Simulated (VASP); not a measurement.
Write the native input for VASP 6.6.1 that does the following.

```yaml
Task: electric field gradients
Functional: PBE
Potentials_or_basis: VASP PAW PBE potentials, release 64 (Fe)
Cutoff: 520 eV
k_mesh: 17 × 17 × 10
Occupations: fermi-dirac, width 0.08 eV
Spin: no spin polarisation
Dipole_correction: no
Further_INCAR_settings: ALGO = Normal; EDIFF = 1e-08; NBANDS = 15
```

The structure of Fe lies in POSCAR:

```
Fe
1.0
    2.4422445470      0.0000000000      0.0000000000
   -1.2211222735      2.1150458200      0.0000000000
    0.0000000000      0.0000000000      3.8546984657
Fe
2
Direct
    0.3333333333      0.6666666667      0.2500000000
    0.6666666667      0.3333333333      0.7500000000
```

This cell differs from its parent crystal: volume scaled by 1.01.

These files were run (other wordings do the same):

INCAR

```
PREC = Accurate
ENCUT = 520
EDIFF = 1E-8
ISMEAR = -1
SIGMA = 0.08
LREAL = F
LASPH = T
NELM = 60
ALGO = Normal
ISIF = 2
LWAVE = F
LCHARG = F
GGA = PE
LEFG = T
NBANDS = 15
```

KPOINTS

```
regular mesh
0
Gamma
  17 17 10
```

Potentials or basis: VASP PAW PBE potentials, release 64 (Fe).

The run is started by

```sh
$ cat potpaw_PBE.64/Fe/POTCAR > POTCAR
$ mpirun -np 1 vasp_std > vasp.out
```

It gave:

```yaml
Pressure: 6.9 GPa
Band_gap_on_the_k_mesh: zero (band 8 reaches 8.04 eV, above the bottom of band 9 at 6.16 eV)
```

Caveat: without QUAD_EFG the Cq values of the log hold for a quadrupole moment of 1 mb, not for the nuclei; the run has no spin polarisation.

It took 38 s on 1 thread of AMD EPYC 7R13 Processor (Zen 3), with other jobs on the host, peak memory 0.13 GiB.
